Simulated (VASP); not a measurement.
# Ni (P6_3/mmc) in VASP: relaxation of cell and atoms with PBE

Aim: the relaxation of cell and atoms of Ni with PBE.

Everything below comes from runs of VASP 6.6.1. Logs are shortened: lines on timing, memory, paths and dates and some standing lists are left out, and cuts for length are marked.

### Step 1. The cell of the first run

Symmetry: P6_3/mmc, No. 194, hexagonal system. Conventional cell: a = 2.466 Å, b = 2.466 Å, c = 3.991 Å, α = 90.00°, β = 90.00°, γ = 120.00°. Within 3.2 Å of Ni (site symmetry -6m2) lie 12 Ni at 2.45 to 2.47 Å.

This isn't the form of Ni at room conditions, which is fcc.

### Step 2. Relaxation of cell and atoms, PBE, collinear spin, ferromagnetic start

The input, INCAR:

```
SYSTEM = Ni
ALGO = Normal
EDIFF = 1E-6
EDIFFG = -0.05
ENCUT = 600
GGA = PE
IBRION = 2
ISIF = 3
ISMEAR = 0
ISPIN = 2
LASPH = .True.
LCHARG = .False.
LMAXMIX = 4
LORBIT = 11
LREAL = .False.
LWAVE = .False.
MAGMOM = 0.82 0.82
NELM = 150
NSW = 80
PREC = Accurate
SIGMA = 0.1
```

The input, KPOINTS:

```
k-points
0
Gamma
  12 12 6
  0 0 0
```

The input, POSCAR:

```
Ni
1.0
    2.4658123606      0.0000000000      0.0000000000
   -1.2329061803      2.1354561452      0.0000000000
    0.0000000000      0.0000000000      3.9905246674
Ni
2
Direct
    0.3333333333      0.6666666667      0.2500000000
    0.6666666667      0.3333333333      0.7500000000
```

Potentials or basis: VASP PAW PBE potentials, release 64 (Ni).

Launch:

```
> cat potpaw_PBE.64/Ni/POTCAR > POTCAR
> mpirun -np 1 vasp_std > vasp.out
```

OUTCAR:

```text
SYSTEM = Ni
   EDIFF = 1E-6
   EDIFFG = -0.05
   ENCUT = 600
   GGA = PE
   IBRION = 2
   ISIF = 3
   ISMEAR = 0
   ISPIN = 2
   LASPH = .True.
   LORBIT = 11
   LREAL = .False.
   NELM = 150
   NSW = 80
   PREC = Accurate

 ion  position               nearest neighbor table
   1  0.333  0.667  0.250-   2 2.45   2 2.45   2 2.45   2 2.45   2 2.45   2 2.45
   2  0.667  0.333  0.750-   1 2.45   1 2.45   1 2.45   1 2.45   1 2.45   1 2.45

  LATTYP: Found a hexagonal cell.
 ALAT       =     2.4658123606
 C/A-ratio  =     1.6183407672

  Lattice vectors:

 A1 = (   2.4658123606,   0.0000000000,   0.0000000000)
 A2 = (  -1.2329061803,   2.1354561452,   0.0000000000)
 A3 = (   0.0000000000,   0.0000000000,   3.9905246674)

Analysis of symmetry for initial positions (statically):
=====================================================================
 Subroutine PRICEL returns:
 Original cell was already a primitive cell.

 Routine SETGRP: Setting up the symmetry group for a
 hexagonal supercell.

 Subroutine GETGRP returns: Found 24 space group operations
 (whereof 12 operations were pure point group operations)
 out of a pool of 24 trial point group operations.

The static configuration has the point symmetry D_3d.
 The point group associated with its full space group is D_6h.

Analysis of symmetry for dynamics (positions and initial velocities):
=====================================================================
 Subroutine PRICEL returns:
 Original cell was already a primitive cell.

 Routine SETGRP: Setting up the symmetry group for a
 hexagonal supercell.

 Subroutine GETGRP returns: Found 24 space group operations
 (whereof 12 operations were pure point group operations)
 out of a pool of 24 trial point group operations.

The dynamic configuration has the point symmetry D_3d.
 The point group associated with its full space group is D_6h.

Analysis of structural, dynamic, and magnetic symmetry:
=====================================================================
 Subroutine PRICEL returns:
 Original cell was already a primitive cell.

 Routine SETGRP: Setting up the symmetry group for a
 hexagonal supercell.

 Subroutine GETGRP returns: Found 24 space group operations
 (whereof 12 operations were pure point group operations)
 out of a pool of 24 trial point group operations.

The overall configuration has the point symmetry D_3d.
 The point group associated with its full space group is D_6h.

 Subroutine INISYM returns: Found 24 space group operations
 (whereof 12 operations are pure point group operations),
 and found     1 'primitive' translations

----------------------------------------------------------------------------------------

                                     Primitive cell

  volume of cell :      21.0126

  direct lattice vectors                    reciprocal lattice vectors
     2.465812361  0.000000000  0.000000000     0.405545862  0.234142013  0.000000000
    -1.232906180  2.135456145  0.000000000     0.000000000  0.468284026  0.000000000
     0.000000000  0.000000000  3.990524667     0.000000000  0.000000000  0.250593614

  length of vectors
     2.465812361  2.465812361  3.990524667     0.468284026  0.468284026  0.250593614

  position of ions in fractional coordinates (direct lattice)
     0.333333333  0.666666667  0.250000000
     0.666666667  0.333333333  0.750000000

  ion indices of the primitive-cell ions
   primitive index   ion index
                 1           1
                 2           2

----------------------------------------------------------------------------------------

 KPOINTS: k-points

Automatic generation of k-mesh.
 Grid dimensions read from file:
 generate k-points for:   12   12    6

 Generating k-lattice:

  Cartesian coordinates                     Fractional coordinates (reciprocal lattice)
     0.033795489  0.019511834  0.000000000     0.083333333  0.000000000  0.000000000
     0.000000000  0.039023669  0.000000000     0.000000000  0.083333333  0.000000000
     0.000000000  0.000000000  0.041765602     0.000000000  0.000000000  0.166666667

  Length of vectors
     0.039023669  0.039023669  0.041765602

  Shift w.r.t. Gamma in fractional coordinates (k-lattice)
     0.000000000  0.000000000  0.000000000

 Subroutine IBZKPT returns following result:
 ===========================================

 Found     76 irreducible k-points:

 Following reciprocal coordinates:
            Coordinates               Weight
  0.000000  0.000000  0.000000      1.000000
  0.083333  0.000000  0.000000      6.000000
  0.166667  0.000000  0.000000      6.000000
  0.250000  0.000000  0.000000      6.000000
  0.333333  0.000000  0.000000      6.000000
  0.416667  0.000000  0.000000      6.000000
[... 16 lines left out ...]
  0.250000  0.000000  0.166667     12.000000
  0.333333  0.000000  0.166667     12.000000
 [... further k-points ...]
   k-points           NKPTS =     76   k-points in BZ     NKDIM =     76   number of bands    NBANDS=     15
   number of dos      NEDOS =    301   number of ions     NIONS =      2
   total plane-waves  NPLWV =  12800
   dimension x,y,z NGX =    20 NGY =   20 NGZ =   32
   dimension x,y,z NGXF=    40 NGYF=   40 NGZF=   64
   ions per type =               2
   NGX,Y,Z   is equivalent  to a cutoff of  13.48, 13.48, 13.33 a.u.
   NGXF,Y,Z  is equivalent  to a cutoff of  26.97, 26.97, 26.66 a.u.
 SYSTEM =  Ni
   PREC   = accura    normal or accurate (medium, high low for compatibility)
   ISTART =      0    job   : 0-new  1-cont  2-samecut
   ICHARG =      2    charge: 1-file 2-atom 10-const
   ISPIN  =      2    spin polarized calculation?
   LNONCOLLINEAR =      F non collinear calculations
   LSORBIT =      F    spin-orbit coupling
   LASPH  =      T    aspherical Exc in radial PAW
   ENCUT  =  600.0 eV  44.10 Ry    6.64 a.u.   4.92  4.92  7.97*2*pi/ulx,y,z
   NELM   =    150;   NELMIN=  2; NELMDL= -5     # of ELM steps
   EDIFF  = 0.1E-05   stopping-criterion for ELM
   LREAL  =      F    real-space projection
   EDIFFG = -.5E-01   stopping-criterion for IOM
   NSW    =     80    number of steps for IOM
   IBRION =      2    ionic relax: 0-MD 1-quasi-New 2-CG
   NFREE  =      1    steps in history (QN), initial steepest desc. (CG)
   ISIF   =      3    stress and relaxation
   ISYM   =      2    0-nonsym 1-usesym 2-fastsym
   POTIM  = 0.5000    time-step for ionic-motion
   TEBEG  =    0.0;   TEEND  =   0.0 temperature during run
   PSTRESS=    0.0 pullay stress
   NELECT =      20.0000    total number of electrons
   NUPDOWN=      -1.0000    fix difference up-down
   EMIN   =  10.00;   EMAX   =-10.00  energy-range for DOS
   EFERMI =   0.00;   METHOD = LEGACY
   ISMEAR =     0;   SIGMA  =   0.10  broadening in eV -4-tet -1-fermi 0-gaus
   EFERMI_NEDOS =   21; number of points for ismear=-14 and -15
   IALGO  =     38    algorithm
   IMIX   =      4    mixing-type and parameters
     AMIX     =   0.40;   BMIX     =  1.00
     AMIX_MAG =   1.60;   BMIX_MAG =  1.00
  volume/ion in A,a.u.               =      10.51        70.90
  Fermi-wavevector in a.u.,A,eV,Ry     =   1.610366  3.043151 35.283700  2.593279
  Thomas-Fermi vector in A             =   2.705928
   LORBIT       =     11    0 simple, 1 ext, 2 COOP (PROOUT), +10 PAW based schemes
   GGA     = PE    functional components
   LHFCALC =     F    Hartree Fock is set to
   AEXX    =    0.0000 exact exchange contribution
   IVDW    =     0    specifies the selected vdW correction
   LEPSILON=     F    determine dielectric tensor
   LRPA    =     F    only Hartree local field effects (RPA)
 conjugate gradient relaxation of ions
 spin polarized calculation
 Gauss-broadening in eV      SIGMA  =   0.10
  energy-cutoff  :      600.00
  volume of cell :       21.01
 maximum number of plane-waves:       732
 NGX is ok and might be reduce to    20
   NGX =  9   NGY =  9   NGZ = 15

--------------------------------------- Ionic step        1  -------------------------------------------

 number of electron      19.9999982 magnetization       1.3721690

 Free energy of the ion-electron system (eV)
  ---------------------------------------------------
  ext. energy  EPLUGINS =         0.00000000
  ---------------------------------------------------
  free energy    TOTEN  =       -10.87417671 eV

  energy without entropy =      -10.85421847  energy(sigma->0) =      -10.86419759

------------------------ aborting loop because EDIFF is reached ----------------------------------------

  FORCE on cell =-STRESS in cart. coord.  units (eV):
  Direction    XX          YY          ZZ          XY          YZ          ZX
  --------------------------------------------------------------------------------------
  -------------------------------------------------------------------------------------
  Total        0.9713309      0.9713309      1.3989403      0.0000000      0.0000000      0.0000000
  in kB       74.0622848     74.0622848    106.6667578      0.0000000      0.0000000      0.0000000
  external PRESSURE =      84.9304424 kB  Pullay stress =       0.0000000 kB

 VOLUME and BASIS-vectors are now :
 -----------------------------------------------------------------------------
  energy-cutoff  :      600.00
  volume of cell :       21.01
      direct lattice vectors                 reciprocal lattice vectors
     2.465812361  0.000000000  0.000000000     0.405545862  0.234142013  0.000000000
    -1.232906180  2.135456145  0.000000000     0.000000000  0.468284026  0.000000000
     0.000000000  0.000000000  3.990524667     0.000000000  0.000000000  0.250593614
[... 73 lines left out ...]
 POSITION                                       TOTAL-FORCE (eV/Angst)
 -----------------------------------------------------------------------------------
     -0.00000      1.44062      1.01477        -0.000000     -0.000000      0.000000
      1.24762      0.72031      3.04432         0.000000      0.000000     -0.000000
 -----------------------------------------------------------------------------------
    total drift:                                0.000000      0.000000     -0.000000

  FREE ENERGIE OF THE ION-ELECTRON SYSTEM (eV)
  ---------------------------------------------------
  free  energy   TOTEN  =       -10.8970202147 eV

  energy  without entropy=      -10.8762422481  energy(sigma->0) =      -10.88663123

--------------------------------------- Ionic step        4  -------------------------------------------

 number of electron      20.0000006 magnetization       1.4032876

 Free energy of the ion-electron system (eV)
  ---------------------------------------------------
  ext. energy  EPLUGINS =         0.00000000
  ---------------------------------------------------
  free energy    TOTEN  =       -10.89759192 eV

  energy without entropy =      -10.87698716  energy(sigma->0) =      -10.88728954

 E-fermi :   9.3253     XC(G=0): -13.2262

 val. band max:        9.3245503101   @ k =   0.4167   0.1667   0.3333
 cond. band min:       9.3255584910   @ k =   0.2500   0.1667   0.3333
 fundamental gap:      0.0010081809
 Fermi energy:         9.3252638498

 spin component 1

 k-point     1 :       0.0000    0.0000    0.0000
  band No.  band energies     occupation
      1       0.3200      1.00000
      2       4.4798      1.00000
      3       6.8550      1.00000
      4       6.9406      1.00000
      5       6.9406      1.00000
      6       7.2054      1.00000
      7       7.2054      1.00000
      8       7.5961      1.00000
      9       7.5961      1.00000
     10       8.5331      1.00000
     11       8.5331      1.00000
     12       8.9979      1.00000
     13      14.8868      0.00000
     14      31.8485      0.00000
     15      33.6097      0.00000
[... 397 lines left out ...]
 k-point    24 :       0.3333    0.0000    0.1667
  band No.  band energies     occupation
      1       3.7154      1.00000
      2       5.2727      1.00000
      3       5.6175      1.00000
      4       6.2958      1.00000
      5       6.9299      1.00000
      6       7.1063      1.00000
      7       7.4175      1.00000
      8       8.2033      1.00000
      9       8.2330      1.00000
     10       8.2565      1.00000
     11       8.6367      1.00000
     12      12.8767      0.00000
     13      17.9549      0.00000
     14      19.2566      0.00000
     15      24.1759      0.00000

 [... further k-points ...]

 spin component 2

 k-point     1 :       0.0000    0.0000    0.0000
  band No.  band energies     occupation
      1       0.3013      1.00000
      2       4.9263      1.00000
      3       7.6260      1.00000
      4       7.6841      1.00000
      5       7.6841      1.00000
      6       7.9694      1.00000
      7       7.9694      1.00000
      8       8.3434      1.00000
      9       8.3434      1.00000
     10       8.9514      1.00000
     11       9.3260      0.49584
     12       9.3260      0.49584
     13      15.3350      0.00000
     14      31.7164      0.00000
     15      33.7262      0.00000
[... 436 lines left out ...]
 POSITION                                       TOTAL-FORCE (eV/Angst)
 -----------------------------------------------------------------------------------
     -0.00000      1.43780      1.01816         0.000000     -0.000000     -0.000000
      1.24517      0.71890      3.05447        -0.000000      0.000000      0.000000
 -----------------------------------------------------------------------------------
    total drift:                                0.000000      0.000000     -0.000000

  FREE ENERGIE OF THE ION-ELECTRON SYSTEM (eV)
  ---------------------------------------------------
  free  energy   TOTEN  =       -10.8975919168 eV

  energy  without entropy=      -10.8769871608  energy(sigma->0) =      -10.88728954

 reached required accuracy - stopping structural energy minimisation

 total charge

# of ion       s       p       d       tot
------------------------------------------
    1        0.496   0.496   8.307   9.299
    2        0.496   0.496   8.307   9.299
--------------------------------------------------
tot          0.993   0.991  16.615  18.599

 magnetization (x)

# of ion       s       p       d       tot
------------------------------------------
    1       -0.003  -0.023   0.738   0.712
    2       -0.003  -0.023   0.738   0.712
--------------------------------------------------
tot         -0.006  -0.045   1.476   1.425
```

It took 3.8 min on 1 thread of Oxide Virtual Turin-like, shared host; peak memory 0.15 GiB.

What came out:

```
Free energy                                           : -10.8976 eV
Relaxed volume                                        : 10.94 Å³/atom
Relaxed cell                                          : a = 2.490 Å, b = 2.490 Å, c = 4.073 Å, α = 90.00°, β = 90.00°, γ = 120.00°
Space group after relaxing (to 0.1 Å)                 : P6_3/mmc (No. 194)
Energy gained by relaxing                             : 11.7 meV/atom
Ionic steps                                           : 4
Pressure after relaxing                               : -0.1 GPa
Net moment                                            : 1.40 μB per cell
Site moments                                          : Ni +0.71 μB
Valence electrons inside the program's atomic spheres : Ni 9.30
```

Step by step:
| step | energy change (eV) | largest force (eV/Å) | pressure (GPa) | volume (Å³) |
| --- | --- | --- | --- | --- |
| 1 | 0.0000 | 0.0000 | 8.49 | 21.01 |
| 2 | -0.0033 | 0.0000 | -6.98 | 22.75 |
| 3 | -0.0228 | 0.0000 | -0.16 | 21.89 |
| 4 | -0.0234 | 0.0000 | -0.08 | 21.87 |

Final structure:
```
Ni
1.0
     2.49034    0.00000    0.00000
    -1.24517    2.15670    0.00000
     0.00000    0.00000    4.07262
Ni
2
Cartesian
  0.0000 1.4378 1.0182
  1.2452 0.7189 3.0545
```
